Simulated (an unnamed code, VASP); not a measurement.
## One calculation of Pt, two programs

File POSCAR:

```
Pt
1.0
   -1.6317466000      1.6317466000      1.5604567000
    1.6317466000     -1.6317466000      1.5604567000
    1.6317466000      1.6317466000     -1.5604567000
Pt
1
Direct
    0.0000000000      0.0000000000      0.0000000000
```

Contents of INCAR.step1:

```
  ALGO = Normal
  EDIFF = 1E-4
  ENCUT = 520
  GGA = PE
  ISMEAR = 0
  LASPH = True
  LCHARG = False
  LREAL = False
  LWAVE = True
  NBANDS = 11
  NELM = 80
  PREC = Accurate
  SIGMA = 0.15
```

INCAR.step2

```
  ALGO = Normal
  EDIFF = 1E-7
  ENCUT = 520
  ISIF = 2
  ISMEAR = 0
  ISTART = 1
  LASPH = True
  LCHARG = False
  LMIXTAU = True
  LREAL = False
  LWAVE = False
  METAGGA = R2SCAN
  NBANDS = 11
  NELM = 80
  PREC = Accurate
  SIGMA = 0.15
```

File KPOINTS:

```
k-points
0
Gamma
  22 22 22
```

Input for the unnamed code:

```yaml
crystal:
  lattice:
    - [-1.6317466, 1.6317466, 1.5604567]
    - [1.6317466, -1.6317466, 1.5604567]
    - [1.6317466, 1.6317466, -1.5604567]
  atoms:
    - { symbol: Pt, position: [0.0, 0.0, 0.0] }
basis:
  ecutwfc: 500
kpoints:
  mp_grid: { grid: [22, 22, 22] }
hamiltonian:
  xc: r2scan
scf:
  occupations: { method: gaussian, width: 0.15 }
output:
  forces: true
  stress: true
  eigenvalues: true
```

Change from the starting cell: strain +0.030 along x and y, -0.015 along z, atoms carried along.

Alike in both runs: task single point; functional r2SCAN; k mesh 22 × 22 × 22; occupations gaussian, width 0.15 eV; no spin polarisation.

```csv
,VASP,unnamed code
version,VASP 6.6.1,unnamed code
potentials or method,"VASP PAW PBE potentials, release 64 (Pt)","scalar-relativistic, plane waves, PAW"
plane-wave cutoff (eV),520,500
valence electrons in the cell,10,18
```

The unnamed code gave:

- gap on the k mesh at the Fermi level (eV): none
- pressure (GPa): -15.3
- traceless stress, the component that is largest in VASP (GPa): -2.47

Task: What did VASP give for the same quantities?

Result: gap on the k mesh at the Fermi level (eV): none; pressure (GPa): -14.9; traceless stress, the component that is largest in VASP (GPa): -2.49.

VASP's potentials were made for PBE, not for r2SCAN. A gap of «none» marks a metal or a gap that the smearing closes. The functional is the same, so the differences come from potentials, cutoffs and numerics. VASP's potentials hold 10 valence electrons a cell and the unnamed code's 18, so a difference there can come from the potentials and not from the codes.

Spin-orbit coupling is off throughout.

Cost of the runs:

|  | unnamed code | VASP |
| --- | --- | --- |
| wall time | 42 s | not given |
| run on | 1 thread | 1 core |
| processor | Intel Xeon at 2.5 GHz (Skylake/Cascade Lake) | Intel Xeon 8259CL |
| launch command | `dft run input.yaml --threads 1 --pin off --max-ram 2560MiB --backend cpu --events-out ev --progress --plain --runs-dir out` | `mpirun -np 1 vasp_std > vasp.out` |

Each time is that of a single run on a host shared with other jobs, which can slow it. A time includes anything else that the run computed. The unnamed code was a development build.
